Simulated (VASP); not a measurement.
GaN: single point with PBE

The system is GaN.

```
CELL_PARAMETERS angstrom
0.00000 2.23006 2.23006
2.23006 0.00000 2.23006
2.23006 2.23006 0.00000
ATOMIC_POSITIONS crystal
Ga 0.00000 0.00000 0.00000
N 0.25000 0.25000 0.25000
```

This cell differs from its parent crystal: strain -0.8%.

| Quantity | Value |
| --- | --- |
| Program | VASP 6.6.1 |
| Task | single point |
| Functional | PBE |
| Potentials or basis | VASP PAW PBE potentials, release 64 (Ga_d, N) |
| Cutoff | 520 eV |
| k mesh | 10 × 10 × 10 |
| Occupations | fermi-dirac, width 0.02 eV |
| Spin | no spin polarisation |
| Dipole correction | no |
| Further INCAR settings | ALGO = Normal; EDIFF = 1e-07; NBANDS = 16 |

| Quantity | Value |
| --- | --- |
| Pressure | 11.5 GPa |
| Band gap on the k mesh | 1.93 eV |

Levels at points of the mesh, in eV from the valence-band top:
```tsv
k point	band 7	band 8	band 9	band 10	band 11	band 12
(0.00, 0.00, 0.00)	0.00	0.00	0.00	1.93	10.50	10.50
(0.50, 0.00, 0.00)	-7.25	-1.01	-1.01	4.86	8.88	10.53
(0.50, 0.50, 0.00)	-6.25	-2.81	-2.81	3.36	6.85	11.93
```

Wall time 19 s on 1 thread of AMD EPYC 7R13 Processor (Zen 3), with other jobs on the host, peak memory 0.11 GiB.

Caveat: the cell differs from its parent crystal (strain -0.8%); the cell stands under pressure; the structure was generated, so it needn't be the stable form of GaN.
